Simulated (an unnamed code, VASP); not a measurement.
# One calculation of Te, two programs

```xyz
3
Lattice="6.6353 0.0000 0.0000 -3.3177 5.7464 0.0000 0.0000 0.0000 5.8562" Properties=species:S:1:pos:R:3 pbc="T T T"
Te   -2.1573    5.7464    1.9521
Te    6.0551    1.0049    3.9041
Te    2.7375    4.7415    0.0000
```

Alike in both runs: task single point; functional RPBE; k mesh 5 × 5 × 5; occupations fermi-dirac, width 0.05 eV; no spin polarisation.

|  | VASP | unnamed code |
| --- | --- | --- |
| version | VASP 6.6.1 | unnamed code |
| potentials or method | VASP PAW PBE potentials, release 64 (Te) | plane waves (420 eV) with PAW, scalar-relativistic |
| plane-wave cutoff (eV) | 500 | 420 |
| valence electrons in the cell | 18 | 48 |

```tsv
	VASP	unnamed code	unnamed code less VASP
pressure (GPa)	-0.6	-0.6	0.00
traceless stress, the component that is largest in VASP (GPa)	-0.34	-0.33	+0.014
```

VASP's potentials were made for PBE, not for RPBE. With one functional, cell and mesh, what is left measures potentials, basis and numerics. VASP's potentials hold 18 valence electrons a cell and the unnamed code's 48, so a difference there can come from the potentials and not from the codes.

Spin-orbit coupling is off throughout.
